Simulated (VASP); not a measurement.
# LiTaO3 (R3c) in VASP: further runs

LiTaO3 is run at these levels: PBE; tasks: relaxation of cell and atoms, single point.

Program: VASP 6.6.1. These are calculated values, not measurements. Logs are shortened: lines on timing, memory, paths and dates and some standing lists are left out, and cuts for length are marked.

### 1 The cell of the first run

The structure is trigonal, space group R3c (No. 161). Conventional cell: a = 5.134 Å, b = 5.134 Å, c = 13.816 Å, α = 90.00°, β = 90.00°, γ = 120.00°. Li (site symmetry 3) has 6 O at 2.03 to 2.27 Å within 2.7 Å. Within 2.5 Å of Ta (site symmetry 3) lie 6 O at 1.92 to 2.07 Å. O (site symmetry 1) has 2 Ta at 1.92 to 2.07 Å and 2 Li at 2.03 to 2.27 Å within 2.5 Å.

### 2 Relaxation of cell and atoms, PBE

INCAR

```
SYSTEM = LiTaO3
ALGO = Normal
EDIFF = 1E-7
EDIFFG = -0.04
ENCUT = 750
GGA = PE
GGA_COMPAT = .False.
IBRION = 2
ISIF = 3
ISMEAR = 0
LASPH = .True.
LCHARG = .False.
LREAL = .False.
LWAVE = .False.
NELM = 120
NELMIN = 4
NSW = 90
PREC = Accurate
SIGMA = 0.1
```

KPOINTS

```
k-points
0
Gamma
  6 6 6
  0 0 0
```

POSCAR

```
LiTaO3
1.0
    2.5669784500      1.4820456500      4.6054339400
   -2.5669784500      1.4820456500      4.6054339400
    0.0000000000     -2.9640913000      4.6054339400
Li Ta O
2 2 6
Direct
    0.7167742300      0.7167742300      0.7167742300
    0.2167742300      0.2167742300      0.2167742300
    0.0005353500      0.0005353500      0.0005353500
    0.5005353700      0.5005353700      0.5005353700
    0.7755373700      0.3856811500      0.1332729200
    0.8856811500      0.2755373700      0.6332728900
    0.6332728900      0.8856811500      0.2755373700
    0.2755373700      0.6332728900      0.8856811500
    0.3856811500      0.1332729200      0.7755373700
    0.1332729200      0.7755373700      0.3856811500
```

Potentials or basis: VASP PAW PBE potentials, release 64 (Li_sv, Ta_pv, O).

Run with:

```console
$ cat potpaw_PBE.64/Li_sv/POTCAR potpaw_PBE.64/Ta_pv/POTCAR potpaw_PBE.64/O/POTCAR > POTCAR
$ mpirun -np 1 vasp_std > vasp.out
```

OUTCAR:

```text
SYSTEM = LiTaO3
   EDIFF = 1E-7
   EDIFFG = -0.04
   ENCUT = 750
   GGA = PE
   IBRION = 2
   ISIF = 3
   ISMEAR = 0
   LASPH = .True.
   LREAL = .False.
   NELM = 120
   NELMIN = 4
   NSW = 90
   PREC = Accurate

 ion  position               nearest neighbor table
   1  0.717  0.717  0.717-  10 2.03   5 2.03   9 2.03   7 2.27   8 2.27   6 2.27   4 2.99   3 3.04
                             3 3.04   3 3.04
   2  0.217  0.217  0.217-   8 2.03   6 2.03   7 2.03   9 2.27  10 2.27   5 2.27   3 2.99   4 3.04
                             4 3.04   4 3.04
   3  0.001  0.001  0.001-   7 1.92   6 1.92   8 1.92   9 2.07  10 2.07   5 2.07   2 2.99   1 3.04
                             1 3.04   1 3.04
   4  0.501  0.501  0.501-   9 1.92   5 1.92  10 1.92   7 2.07   8 2.07   6 2.07   1 2.99   2 3.04
                             2 3.04   2 3.04
   5  0.776  0.386  0.133-   4 1.92   1 2.03   3 2.07   2 2.27
   6  0.886  0.276  0.633-   3 1.92   2 2.03   4 2.07   1 2.27
   7  0.633  0.886  0.276-   3 1.92   2 2.03   4 2.07   1 2.27
   8  0.276  0.633  0.886-   3 1.92   2 2.03   4 2.07   1 2.27
   9  0.386  0.133  0.776-   4 1.92   1 2.03   3 2.07   2 2.27
  10  0.133  0.776  0.386-   4 1.92   1 2.03   3 2.07   2 2.27

  LATTYP: Found a trigonal (rhomboedric) cell.
 ALAT       =     5.4768475830
 COS(alpha) =     0.5606474704

  Lattice vectors:

 A1 = (   2.5669784500,   1.4820456500,   4.6054339400)
 A2 = (  -2.5669784500,   1.4820456500,   4.6054339400)
 A3 = (   0.0000000000,  -2.9640913000,   4.6054339400)

Analysis of symmetry for initial positions (statically):
=====================================================================
 Subroutine PRICEL returns:
 Original cell was already a primitive cell.

 Routine SETGRP: Setting up the symmetry group for a
 trigonal (rhombohedral) supercell.

 Subroutine GETGRP returns: Found  6 space group operations
 (whereof  3 operations were pure point group operations)
 out of a pool of 12 trial point group operations.

The static configuration has the point symmetry C_3 .
 The point group associated with its full space group is C_3v.

Analysis of symmetry for dynamics (positions and initial velocities):
=====================================================================
 Subroutine PRICEL returns:
 Original cell was already a primitive cell.

 Routine SETGRP: Setting up the symmetry group for a
 trigonal (rhombohedral) supercell.

 Subroutine GETGRP returns: Found  6 space group operations
 (whereof  3 operations were pure point group operations)
 out of a pool of 12 trial point group operations.

The dynamic configuration has the point symmetry C_3 .
 The point group associated with its full space group is C_3v.

 Subroutine INISYM returns: Found  6 space group operations
 (whereof  3 operations are pure point group operations),
 and found     1 'primitive' translations

----------------------------------------------------------------------------------------

                                     Primitive cell

  volume of cell :     105.1249

  direct lattice vectors                    reciprocal lattice vectors
     2.566978450  1.482045650  4.605433940     0.194781534  0.112457175  0.072378268
    -2.566978450  1.482045650  4.605433940    -0.194781534  0.112457175  0.072378268
     0.000000000 -2.964091300  4.605433940     0.000000000 -0.224914350  0.072378268

  length of vectors
     5.476847583  5.476847583  5.476847543     0.236273307  0.236273307  0.236273313

  position of ions in fractional coordinates (direct lattice)
     0.716774230  0.716774230  0.716774230
     0.216774230  0.216774230  0.216774230
     0.000535350  0.000535350  0.000535350
     0.500535370  0.500535370  0.500535370
     0.775537370  0.385681150  0.133272920
     0.885681150  0.275537370  0.633272890
     0.633272890  0.885681150  0.275537370
     0.275537370  0.633272890  0.885681150
     0.385681150  0.133272920  0.775537370
     0.133272920  0.775537370  0.385681150

  ion indices of the primitive-cell ions
   primitive index   ion index
                 1           1
                 2           2
                 3           3
                 4           4
                 5           5
                 6           6
                 7           7
                 8           8
                 9           9
                10          10

----------------------------------------------------------------------------------------

 KPOINTS: k-points

Automatic generation of k-mesh.
 Grid dimensions read from file:
 generate k-points for:    6    6    6

 Generating k-lattice:

  Cartesian coordinates                     Fractional coordinates (reciprocal lattice)
     0.032463589  0.018742862  0.012063045     0.166666667  0.000000000  0.000000000
    -0.032463589  0.018742862  0.012063045     0.000000000  0.166666667  0.000000000
     0.000000000 -0.037485725  0.012063045     0.000000000  0.000000000  0.166666667

  Length of vectors
     0.039378885  0.039378885  0.039378885

  Shift w.r.t. Gamma in fractional coordinates (k-lattice)
     0.000000000  0.000000000  0.000000000

 Subroutine IBZKPT returns following result:
 ===========================================

 Found     32 irreducible k-points:

 Following reciprocal coordinates:
            Coordinates               Weight
  0.000000  0.000000  0.000000      1.000000
  0.166667 -0.000000  0.000000      6.000000
  0.333333 -0.000000  0.000000      6.000000
  0.500000  0.000000 -0.000000      3.000000
  0.166667  0.166667  0.000000      6.000000
  0.333333  0.166667  0.000000     12.000000
[... 16 lines left out ...]
  0.500000  0.500000  0.166667      6.000000
 -0.333333  0.500000  0.166667     12.000000
 [... further k-points ...]
   k-points           NKPTS =     32   k-points in BZ     NKDIM =     32   number of bands    NBANDS=     38
   number of dos      NEDOS =    301   number of ions     NIONS =     10
   total plane-waves  NPLWV = 125000
   dimension x,y,z NGX =    50 NGY =   50 NGZ =   50
   dimension x,y,z NGXF=   100 NGYF=  100 NGZF=  100
   ions per type =               2   2   6
   NGX,Y,Z   is equivalent  to a cutoff of  15.18, 15.18, 15.18 a.u.
   NGXF,Y,Z  is equivalent  to a cutoff of  30.35, 30.35, 30.35 a.u.
 SYSTEM =  LiTaO3
   PREC   = accura    normal or accurate (medium, high low for compatibility)
   ISTART =      0    job   : 0-new  1-cont  2-samecut
   ICHARG =      2    charge: 1-file 2-atom 10-const
   ISPIN  =      1    spin polarized calculation?
   LNONCOLLINEAR =      F non collinear calculations
   LSORBIT =      F    spin-orbit coupling
   LASPH  =      T    aspherical Exc in radial PAW
   ENCUT  =  750.0 eV  55.12 Ry    7.42 a.u.  12.23 12.23 12.23*2*pi/ulx,y,z
   NELM   =    120;   NELMIN=  4; NELMDL= -5     # of ELM steps
   EDIFF  = 0.1E-06   stopping-criterion for ELM
   LREAL  =      F    real-space projection
   EDIFFG = -.4E-01   stopping-criterion for IOM
   NSW    =     90    number of steps for IOM
   IBRION =      2    ionic relax: 0-MD 1-quasi-New 2-CG
   NFREE  =      1    steps in history (QN), initial steepest desc. (CG)
   ISIF   =      3    stress and relaxation
   ISYM   =      2    0-nonsym 1-usesym 2-fastsym
   POTIM  = 0.5000    time-step for ionic-motion
   TEBEG  =    0.0;   TEEND  =   0.0 temperature during run
   PSTRESS=    0.0 pullay stress
   NELECT =      64.0000    total number of electrons
   NUPDOWN=      -1.0000    fix difference up-down
   EMIN   =  10.00;   EMAX   =-10.00  energy-range for DOS
   EFERMI =   0.00;   METHOD = LEGACY
   ISMEAR =     0;   SIGMA  =   0.10  broadening in eV -4-tet -1-fermi 0-gaus
   EFERMI_NEDOS =   21; number of points for ismear=-14 and -15
   IALGO  =     38    algorithm
   IMIX   =      4    mixing-type and parameters
     AMIX     =   0.40;   BMIX     =  1.00
     AMIX_MAG =   1.60;   BMIX_MAG =  1.00
  volume/ion in A,a.u.               =      10.51        70.94
  Fermi-wavevector in a.u.,A,eV,Ry     =   1.387500  2.621995 26.193336  1.925156
  Thomas-Fermi vector in A             =   2.511715
   LORBIT       =      0    0 simple, 1 ext, 2 COOP (PROOUT), +10 PAW based schemes
   GGA     = PE    functional components
   LHFCALC =     F    Hartree Fock is set to
   AEXX    =    0.0000 exact exchange contribution
   IVDW    =     0    specifies the selected vdW correction
   LEPSILON=     F    determine dielectric tensor
   LRPA    =     F    only Hartree local field effects (RPA)
 conjugate gradient relaxation of ions
 non-spin polarized calculation
 Gauss-broadening in eV      SIGMA  =   0.10
  energy-cutoff  :      750.00
  volume of cell :      105.12
 maximum number of plane-waves:      4932
 NGX is ok and might be reduce to    50
   NGX = 25   NGY = 25   NGZ = 25

--------------------------------------- Ionic step        1  -------------------------------------------

 number of electron      64.0000007 magnetization

 Free energy of the ion-electron system (eV)
  ---------------------------------------------------
  ext. energy  EPLUGINS =         0.00000000
  ---------------------------------------------------
  free energy    TOTEN  =       -84.37462412 eV

  energy without entropy =      -84.37462412  energy(sigma->0) =      -84.37462412

------------------------ aborting loop because EDIFF is reached ----------------------------------------

  FORCE on cell =-STRESS in cart. coord.  units (eV):
  Direction    XX          YY          ZZ          XY          YZ          ZX
  --------------------------------------------------------------------------------------
  -------------------------------------------------------------------------------------
  Total        3.4118624      3.4118622      3.2581201      0.0000000      0.0000000      0.0000000
  in kB       51.9991782     51.9991747     49.6560369      0.0000000      0.0000000      0.0000000
  external PRESSURE =      51.2181299 kB  Pullay stress =       0.0000000 kB
[... 249 lines left out ...]
  energy  without entropy=      -84.4154401621  energy(sigma->0) =      -84.41544016

--------------------------------------- Ionic step        7  -------------------------------------------

 number of electron      64.0000008 magnetization

 Free energy of the ion-electron system (eV)
  ---------------------------------------------------
  ext. energy  EPLUGINS =         0.00000000
  ---------------------------------------------------
  free energy    TOTEN  =       -84.41671294 eV

  energy without entropy =      -84.41671294  energy(sigma->0) =      -84.41671294

 E-fermi :   2.0856     XC(G=0): -10.7490

 val. band max:        1.5991756597   @ k =   0.1667   0.1667   0.1667
 cond. band min:       5.3299396424   @ k =   0.0000   0.0000   0.0000
 fundamental gap:      3.7307639828
 Fermi energy:         2.0856460699

 k-point     1 :       0.0000    0.0000    0.0000
  band No.  band energies     occupation
      1     -41.1073      2.00000
      2     -41.1049      2.00000
      3     -32.1659      2.00000
      4     -32.1659      2.00000
      5     -32.1369      2.00000
      6     -32.0643      2.00000
[... 973 lines left out ...]
     37       7.3477      0.00000
     38       7.5935      0.00000

 [... further k-points ...]
[... 5 lines left out ...]
  --------------------------------------------------------------------------------------
  -------------------------------------------------------------------------------------
  Total        0.1739855      0.1739855     -0.0602099      0.0000000      0.0000000      0.0000000
  in kB        2.5786015      2.5786013     -0.8923585      0.0000000      0.0000000      0.0000000
  external PRESSURE =       1.4216148 kB  Pullay stress =       0.0000000 kB
[... 25 lines left out ...]
  FREE ENERGIE OF THE ION-ELECTRON SYSTEM (eV)
  ---------------------------------------------------
  free  energy   TOTEN  =       -84.4167129407 eV

  energy  without entropy=      -84.4167129407  energy(sigma->0) =      -84.41671294

 reached required accuracy - stopping structural energy minimisation
```

It took 14 min on 1 thread of Intel Xeon 6975P-C (Granite Rapids), shared host; peak memory 0.5 GiB.

What came out:

- Free energy: -84.4167 eV
- Relaxed volume: 10.81 Å³/atom
- Relaxed cell: a = 5.527 Å, b = 5.527 Å, c = 5.527 Å, α = 55.91°, β = 55.91°, γ = 55.91°
- Space group after relaxing (to 0.1 Å): R3c (No. 161)
- Energy gained by relaxing: 4.2 meV/atom
- Ionic steps: 7
- Pressure after relaxing: 0.1 GPa
- Largest force after relaxing: 0.021 eV/Å
- Band gap on the k mesh: 3.73 eV (least direct gap 3.75 eV)

Forces in eV/Å, atoms in the order of the input:
```
Li   0.000  0.000  0.021
Li   0.000  0.000  0.021
Ta   0.000  0.000 -0.004
Ta   0.000  0.000 -0.004
O    0.004  0.005 -0.006
O   -0.004  0.005 -0.006
O   -0.002 -0.006 -0.006
O    0.006  0.001 -0.006
O    0.002 -0.006 -0.006
O   -0.006  0.001 -0.006
```

The path:
```
step  energy change (eV)  largest force (eV/Å)  pressure (GPa)  volume (Å³)
   1              0.0000                0.1526            5.12       105.12
   2              0.0353                0.4902           -6.25       110.32
   3             -0.0343                0.1319            0.15       107.22
   4             -0.0380                0.0790            0.05       107.54
   5             -0.0393                0.0689           -0.03       107.88
   6             -0.0408                0.0451            0.03       107.96
   7             -0.0421                0.0211            0.14       108.10
```

Final structure:
```xyz
10
Lattice="2.5913 1.4961 4.6475 -2.5913 1.4961 4.6475 0.0000 -2.9922 4.6475" Properties=species:S:1:pos:R:3 pbc="T T T"
Li    0.0000    0.0000   10.0015
Li    0.0000    0.0000    3.0303
Ta    0.0000    0.0000    0.0103
Ta    0.0000    0.0000    6.9815
O     1.0140    1.3220    6.0126
O     1.5772   -0.1741    8.3363
O    -0.6379    1.4530    8.3363
O    -0.9394   -1.2789    8.3363
O     0.6379   -1.5392    6.0126
O    -1.6519    0.2172    6.0126
```

Caveat: spin-orbit coupling is left out, which moves the levels of the heavy elements.

(Part 1 of 2 ends here.)
